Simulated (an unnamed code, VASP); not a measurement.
PtS2 in VASP and in the unnamed code

```
Pt S
1.0
     3.43690    0.00000    0.00000
    -1.71845    2.97645    0.00000
     0.00000    0.00000    5.11438
Pt S
1 2
Cartesian
  0.0000 0.0000 0.0000
  0.0000 1.9843 1.2786
  1.7185 0.9921 3.8358
```

Change from the starting cell: strain -0.030 along x and y, +0.015 along z, atoms carried along.

Alike in both runs: task single point; functional PBEsol; k mesh 12 × 12 × 8; occupations gaussian, width 0.05 eV; no spin polarisation.

|  | VASP | unnamed code |
| --- | --- | --- |
| version | VASP 6.6.1 | unnamed code |
| potentials or method | VASP PAW PBE potentials, release 64 (Pt, S) | scalar-relativistic, plane waves, PAW |
| plane-wave cutoff (eV) | 520 | 420 |
| valence electrons in the cell | 22 | 30 |

|  | VASP | unnamed code | unnamed code less VASP |
| --- | --- | --- | --- |
| gap on the k mesh at the Fermi level (eV) | 0.65 | 0.64 | -0.009 |
| least direct gap on the mesh (eV) | 0.87 | 0.86 | -0.014 |
| pressure (GPa) | 5.7 | 6.0 | +0.26 |
| traceless stress, the component that is largest in VASP (GPa) | -5.57 | -5.67 | -0.094 |
| rms of the force components (eV/Å) | 0.052 | 0.039 | -0.0138 |

VASP's potentials were made for PBE, not for PBEsol. Atom by atom the forces differ by 0.014 eV/Å (rms over components). VASP's potentials hold 22 valence electrons a cell and the unnamed code's 30, so a difference there can come from the potentials and not from the codes.

Spin-orbit coupling is off throughout.
